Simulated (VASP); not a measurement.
Wanted: the native input for a VASP 6.6.1 run.

```yaml
Task: single point
Functional: PBE
Potentials_or_basis: VASP PAW PBE potentials, release 64 (Sm_3, Zn, I), 4f in core
Cutoff: 500 eV
k_mesh: 4 × 4 × 2
Occupations: gaussian, width 0.2 eV
Spin: no spin polarisation
Dipole_correction: no
Mended: yes
Further_INCAR_settings: ALGO = Normal; EDIFF = 1e-06; NBANDS = 40
```

The structure of SmZn3I2 lies in POSCAR:

```
SmZn3I2
1.0
    5.5766673490      0.0000000000      0.0000000000
    0.0000000000      5.5766673490      0.0000000000
    0.0000000000      0.0000000000      9.2679909951
Sm Zn I
1 3 2
Direct
    0.0000000000      0.0000000000      0.0000000000
    0.0000000000      0.0000000000      0.3249647299
    0.0000000000      0.0000000000      0.6750352701
    0.5000000000      0.5000000000      0.5000000000
    0.0000000000      0.5000000000      0.5000000000
    0.5000000000      0.0000000000      0.5000000000
```

The cell was built from a structure type or drawn by symmetry, and may not be a known phase.

These files were run (other wordings do the same):

INCAR

```
SYSTEM = SmZn3I2
ALGO = Normal
EDIFF = 1E-6
ENCUT = 500
GGA = PE
GGA_COMPAT = .False.
ISIF = 2
ISMEAR = 0
LASPH = .True.
LCHARG = .True.
LELF = .True.
LMAXMIX = 6
LREAL = .False.
LVHAR = .True.
LWAVE = .False.
NBANDS = 40
NELM = 200
PREC = Accurate
SIGMA = 0.2
```

KPOINTS

```
k-points
0
Gamma
  4 4 2
  0 0 0
```

Potentials or basis: VASP PAW PBE potentials, release 64 (Sm_3, Zn, I), 4f in core.

Run with:

```bash
$ cat potpaw_PBE.64/Sm_3/POTCAR potpaw_PBE.64/Zn/POTCAR potpaw_PBE.64/I/POTCAR > POTCAR
$ mpirun -np 1 vasp_std > vasp.out
```

Results of the run:

```json
{
 "Pressure": "0.5 GPa",
 "Largest force": "0.016 eV/Å",
 "Band gap on the k mesh": "zero (an odd number of electrons rules out a gap without spin polarisation)"
}
```

Caveat: spin-orbit coupling is left out, which moves the levels of the heavy elements; the 4f electrons are frozen in the core, so they carry no moment and show no levels; an odd number of electrons without spin polarisation forces a metal; a magnetic or distorted state may lie lower; the run has no spin polarisation.

Run time: 87 s on 1 thread of AMD EPYC 9R45 (Zen 5), with other jobs on the host, peak memory 0.38 GiB.
